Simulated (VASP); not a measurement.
**TlSn: single point with LDA**

Crystal: TlSn.

```
CELL_PARAMETERS angstrom
3.68563 0.00000 0.00000
0.00000 3.68563 0.00000
0.00000 0.00000 4.46081
ATOMIC_POSITIONS crystal
Tl 0.00000 0.00000 0.00000
Sn 0.50000 0.50000 0.50000
```

```yaml
Program: VASP 6.6.1
Task: single point
Functional: LDA
Potentials_or_basis: VASP PAW LDA potentials, release 64 (Tl_d, Sn_d)
Cutoff: 500 eV
k_mesh: 8 × 8 × 7
Occupations: fermi-dirac, width 0.1 eV
Spin: no spin polarisation
Dipole_correction: no
Further_INCAR_settings: ALGO = Normal; EDIFF = 1e-06; NBANDS = 20
```

```json
{
  "Pressure": "-4.7 GPa",
  "Band gap on the k mesh": "zero (an odd number of electrons rules out a gap without spin polarisation)"
}
```

Stress tensor (GPa, compression positive):
```
-5.29  0.00  0.00
 0.00 -5.29  0.00
 0.00  0.00 -3.40
```

Levels at points of the mesh, in eV from the Fermi level:
```tsv
k point	band 10	band 11	band 12	band 13	band 14	band 15	band 16	band 17	band 18	band 19
(0.00, 0.00, 0.00)	-11.08	-9.99	-3.16	-1.39	1.61	1.61	5.20	6.05	8.23	8.62
(0.50, 0.00, 0.00)	-11.11	-7.39	-6.76	1.08	1.49	1.70	2.49	3.98	5.69	7.06
(0.50, 0.50, 0.00)	-10.95	-5.35	-4.58	-2.83	-2.83	2.29	4.28	4.28	4.36	7.05
```

Run time: 69 s on 1 thread of Intel Xeon 8481C, with other jobs on the host, peak memory 0.19 GiB.

Caveat: the cell stands under tension; spin-orbit coupling is left out, which moves the levels of the heavy elements.
